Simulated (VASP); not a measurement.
Here is a VASP 6.6.1 calculation.

The input POSCAR:

```
BiB
1.0
    3.7741677106      0.0000000000      0.0000000000
   -1.8870838553      3.2685251155      0.0000000000
    0.0000000000      0.0000000000      6.0627271662
B Bi
2 2
Direct
    0.0000000000      0.0000000000      0.0000000000
    0.0000000000      0.0000000000      0.5000000000
    0.3333333333      0.6666666667      0.2500000000
    0.6666666667      0.3333333333      0.7500000000
```

Contents of INCAR.step1:

```
SYSTEM = BiB
PREC = Accurate ; ENCUT = 550
ISMEAR = -1 ; SIGMA = 0.02
LREAL = .False. ; LASPH = .True.
NELM = 120 ; NBANDS = 26
GGA = PE ; ALGO = Normal
EDIFF = 1E-5 ; LWAVE = .True.
LCHARG = .False. ; GGA_COMPAT = .False.
```

The input INCAR.step2:

```
SYSTEM = BiB
PREC = Accurate ; ENCUT = 550
EDIFF = 1E-6 ; ISMEAR = -1
SIGMA = 0.02 ; LREAL = .False.
LASPH = .True. ; NELM = 120
ALGO = Normal ; ISIF = 2
LWAVE = .False. ; LCHARG = .True.
METAGGA = R2SCAN ; LMIXTAU = .True.
LELF = .True. ; LVHAR = .True.
NBANDS = 26 ; ISTART = 1
GGA_COMPAT = .False.
```

KPOINTS

```
regular mesh
0
Gamma
  6 6 4
  0 0 0
```

Potentials or basis: VASP PAW PBE potentials, release 64 (B, Bi_d).

Launch:

```bash
$ cat potpaw_PBE.64/B/POTCAR potpaw_PBE.64/Bi_d/POTCAR > POTCAR
$ cp INCAR.step1 INCAR
$ mpirun -np 1 vasp_std > vasp.out
$ cp INCAR.step2 INCAR
$ mpirun -np 1 vasp_std > vasp.out
```

(1) What does it give for the band gap on the k mesh?

(2) Predict the pressure.

## Answers

(1) zero (bands 18 and 19 overlap by 4.82 eV).

(2) -0.1 GPa.

Caveat: the PAW data sets were made with another functional, which shifts forces and pressure a little; spin-orbit coupling is left out, which moves the levels of the heavy elements.

Time and hardware: the r2SCAN single point behind this (4 atoms in its input) took 3.1 min of wall time on one MPI rank of Intel Xeon (Emerald Rapids). The host was shared, so the time is rough.
